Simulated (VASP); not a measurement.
Wanted: the native input for a VASP 6.6.1 run.

| Item | Value |
| --- | --- |
| Task | single point |
| Functional | PBEsol |
| Potentials or basis | VASP PAW PBE potentials, release 64 (S, W_sv, Se) |
| Cutoff | 400 eV |
| k mesh | 12 × 12 × 1 |
| Occupations | gaussian, width 0.04 eV |
| Spin | no spin polarisation |
| Dipole correction | yes |
| Further INCAR settings | ALGO = Normal; EDIFF = 1e-06; NBANDS = 20; NELMDL = -8 |

The structure of WSeS lies in POSCAR:

```
WSeS
1.0
    3.2427725744      0.0000000000      0.0000000000
   -1.6213862872      2.8083234281      0.0000000000
    0.0000000000      0.0000000000     25.9800000000
S W Se
1 1 1
Direct
    0.6666666667      0.3333333333      0.2956147323
    0.3333333333      0.6666666667      0.3543924939
    0.6666666667      0.3333333333      0.4195361151
```

The input as run:

INCAR

```
SYSTEM = WSeS
PREC = Accurate ; ENCUT = 400
EDIFF = 1E-6 ; ISMEAR = 0
SIGMA = 0.04 ; LREAL = .False.
LASPH = .True. ; NELM = 120
ALGO = Normal ; ISIF = 2
LWAVE = .False. ; LCHARG = .False.
LDIPOL = .True. ; IDIPOL = 3
DIPOL = 0.5 0.5 0.357 ; GGA = PS
NBANDS = 20 ; GGA_COMPAT = .False.
NELMDL = -8
```

KPOINTS

```
Automatic mesh
0
Gamma
  12 12 1
  0 0 0
```

Potentials or basis: VASP PAW PBE potentials, release 64 (S, W_sv, Se).

The run is started by

```bash
$ cat potpaw_PBE.64/S/POTCAR potpaw_PBE.64/W_sv/POTCAR potpaw_PBE.64/Se/POTCAR > POTCAR
$ mpirun -np 1 vasp_std > vasp.out
```

Results of the run:

```json
{
  "Largest force": "0.146 eV/Å",
  "Band gap on the k mesh": "1.69 eV"
}
```

Caveat: the PAW data sets were made with another functional, which shifts forces and pressure a little; spin-orbit coupling is left out, which moves the levels of the heavy elements.

It took 98 s on 1 thread of Intel(R) Xeon(R) Platinum 8375C CPU @ 2.90GHz (Ice Lake), on a shared host, peak memory 0.33 GiB.
